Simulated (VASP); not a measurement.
Cd4Se, 5 atoms in the cell. Symmetry: P-4m2, No. 115, tetragonal system. The conventional cell has a = 4.240 Å, b = 4.240 Å, c = 7.845 Å, α = 90.00°, β = 90.00°, γ = 90.00°. Cd (site symmetry 2mm) has 2 Se at 2.71 Å and 4 Cd at 3.08 Å within 3.6 Å. Within 4.0 Å of Cd (site symmetry -4m2) lie 8 Cd at 3.00 to 3.08 Å and 2 Se at 3.92 Å. Within 3.9 Å of Cd (site symmetry -4m2) lie 8 Cd at 3.00 to 3.08 Å. Within 3.6 Å of Se (site symmetry -4m2) lie 4 Cd at 2.71 Å. 

* Program: VASP 6.6.1
* Task: single point
* Functional: r2SCAN
* Potentials or basis: VASP PAW PBE potentials, release 64 (Cd, Se)
* Cutoff: 550 eV
* k mesh: 8 × 8 × 4
* Occupations: gaussian, width 0.1 eV
* Spin: no spin polarisation
* Dipole correction: no
* Further INCAR settings: ALGO = Normal; EDIFF = 1e-06; NBANDS = 35

Potentials or basis: VASP PAW PBE potentials, release 64 (Cd, Se).

Run with:

```console
$ cat potpaw_PBE.64/Cd/POTCAR potpaw_PBE.64/Se/POTCAR > POTCAR
$ cp INCAR.step1 INCAR
$ mpirun -np 1 vasp_std > vasp.out
$ cp INCAR.step2 INCAR
$ mpirun -np 1 vasp_std > vasp.out
```

Hardware: 1 thread of Oxide Virtual Turin-like Processor, on a shared host.

Q: How long does it take, and how much memory?

A: It took 12 min on 1 thread of Oxide Virtual Turin-like Processor, with other jobs on the host, peak memory 0.34 GiB. Counts: k points 45.
